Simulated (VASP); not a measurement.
Runs of VASP 6.6.1 on BaZrO3. The structure is that of space group Pm-3m (No. 221), or close to it. The cells are those of the table. 

```csv
cell,gap on the mesh (eV),pressure (GPa)
"a = 4.019 Å, 5 atoms",3.30,22.3
"a = 4.063 Å, 5 atoms",(b),(a)
"a = 4.189 Å, 5 atoms",3.07,-3.7
"a = 4.268 Å, 5 atoms",2.95,-11.6
```

Alike in all rows: task single point; level LDA; potentials or basis VASP PAW LDA potentials, release 64 (Ba_sv, Zr_sv, O); no spin polarisation; k mesh 6 × 6 × 6; cutoff (eV) 600; smearing gaussian 0.02 eV.

**Question.** Fill in the values left out.

**Answer.** (a) 14.1; (b) 3.25.

Caveats: spin-orbit coupling is left out, which moves the levels of the heavy elements; the cell stands under pressure (at least some runs); the cell stands under tension (at least some runs).

A k mesh can miss the band edges, and the runs leave out spin-orbit coupling on Ba, Zr.

Timing: 4 timed runs behind this (LDA single point; inputs of 5 atoms) took 22 to 65 s of wall time each, on one MPI rank of Intel Xeon (Emerald Rapids) or Intel Xeon 8481C. Launch command: `mpirun -np 1 vasp_std > vasp.out`. The hosts were shared with other jobs.
